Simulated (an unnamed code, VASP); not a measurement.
Two plane-wave programs on MoS2

INCAR

```
SYSTEM = MoS2
ALGO = Normal ; EDIFF = 1E-6
EDIFFG = -0.01 ; ENCUT = 600
GGA = RE ; IBRION = 2
ISIF = 3 ; ISMEAR = -1
LASPH = .True. ; LCHARG = .False.
LREAL = .False. ; LWAVE = .False.
NELM = 80 ; NSW = 60
PREC = Accurate ; SIGMA = 0.05
```

File KPOINTS:

```
k-points
0
Gamma
  10 10 2
  0 0 0
```

The input POSCAR:

```
MoS2
1.0
    3.1845414560      0.0000000000      0.0000000000
   -1.5922707280      2.7578938003      0.0000000000
    0.0000000000      0.0000000000     21.6705347200
Mo S
2 4
Direct
    0.3333333333      0.6666666667      0.8511602300
    0.6666666667      0.3333333333      0.1488397700
    0.6666666667      0.3333333333      0.7796253900
    0.3333333333      0.6666666667      0.0772510000
    0.6666666667      0.3333333333      0.9227490000
    0.3333333333      0.6666666667      0.2203746100
```

The input input.yaml:

```yaml
crystal:
  lattice:
    - [3.184541456, 0.0, 0.0]
    - [-1.592270728, 2.7578938003, 0.0]
    - [0.0, 0.0, 21.67053472]
  atoms:
    - { symbol: Mo, position: [0.3333333333, 0.6666666667, 0.85116023] }
    - { symbol: Mo, position: [0.6666666667, 0.3333333333, 0.14883977] }
    - { symbol: S, position: [0.6666666667, 0.3333333333, 0.77962539] }
    - { symbol: S, position: [0.3333333333, 0.6666666667, 0.077251] }
    - { symbol: S, position: [0.6666666667, 0.3333333333, 0.922749] }
    - { symbol: S, position: [0.3333333333, 0.6666666667, 0.22037461] }
hamiltonian:
  xc: revpbe
  pseudopotentials: { kind: paw }
kpoints:
  mp_grid: { grid: [10, 10, 2] }
scf:
  occupations: { method: fermi_dirac, width: 0.05 }
output:
  forces: true
  stress: true
relax:
  f_tol: 0.01
  max_steps: 40
  cell: { stress_tol: 0.05 }
```

Alike in both runs: task relaxation of cell and atoms; functional revPBE; k mesh 10 × 10 × 2; occupations fermi-dirac, width 0.05 eV; no spin polarisation.

```csv
,VASP,unnamed code
version,VASP 6.6.1,unnamed code
potentials or method,"VASP PAW PBE potentials, release 64 (Mo_sv, S)",unnamed-code PAW
plane-wave cutoff (eV),600,420
valence electrons in the cell,52,52
```

The unnamed code gave:

```
relaxed volume (Å³/atom)                                                      : 34.49
relaxed length of the cell vector where the two differ most in proportion (Å) : 23.290
```

Which values does VASP return?

Relaxed volume (Å³/atom): 37.92; relaxed length of the cell vector where the two differ most in proportion (Å): 25.605.

VASP's potentials were made for PBE, not for revPBE. One of these differences is far larger than is usual between the two programs; its cause wasn't traced.

Noted on VASP's run: the volume moved by over 15 %. Noted on the unnamed code's run: the plane-wave basis is chosen anew once the cell has moved, so the energies of steps on either side of that aren't comparable.

How long it took:

- unnamed code: 129 s of wall time on 2 threads of an Intel Xeon at 2.5 GHz (Skylake/Cascade Lake), started by `dft run input.yaml --threads 2 --pin off --max-ram 5632MiB --backend cpu --events-out ev --progress --plain --runs-dir out`.

Each time is that of a single run on a shared host, so it is rough. The unnamed code's time covers its whole relaxation, of 11 steps. The unnamed code was a development build. These times show the scale of the cost.
